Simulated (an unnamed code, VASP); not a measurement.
**Two plane-wave programs on MgSe**

```
Mg Se
1.0
     4.08300    0.00000    0.00000
    -2.04150    3.53598    0.00000
     0.00000    0.00000   28.00000
Mg Se
1 1
Direct
  0.33333 0.66667 0.51530
  0.66667 0.33333 0.48470
```

Alike in both runs: task single point; functional PBE; dispersion D3(BJ); k mesh 6 × 6 × 1; occupations gaussian, width 0.02 eV; no spin polarisation.

|  | VASP | unnamed code |
| --- | --- | --- |
| version | VASP 6.6.1 | unnamed code |
| potentials or method | VASP PAW PBE potentials, release 64 (Mg, Se) | scalar-relativistic, plane waves, PAW |
| plane-wave cutoff (eV) | 520 | 420 |
| valence electrons in the cell | 8 | 26 |

```csv
,VASP,unnamed code,unnamed code less VASP
gap on the k mesh at the Fermi level (eV),1.96,1.97,+0.010
least direct gap on the mesh (eV),1.96,1.97,+0.010
rms of the force components (eV/Å),0.489,0.482,-0.0066
```

Atom by atom the forces differ by 0.007 eV/Å (rms over components). VASP's potentials hold 8 valence electrons a cell and the unnamed code's 26, so a difference there can come from the potentials and not from the codes.

Run times:

|  | VASP | unnamed code |
| --- | --- | --- |
| wall time | not given | 4.8 s |
| run on | 1 core | 1 thread |
| processor | Intel Xeon 8259CL | Arm Neoverse V1 |
| launch command | `mpirun -np 1 vasp_std > vasp.out` | `dft run input.yaml --threads 1 --pin off --max-ram 3072MiB --backend cpu --events-out ev --progress --plain --runs-dir out` |

Each run was timed once on a shared host, so it is rough. A run may also have computed things that aren't shown. The unnamed code was a development build. These times show the scale of the cost.
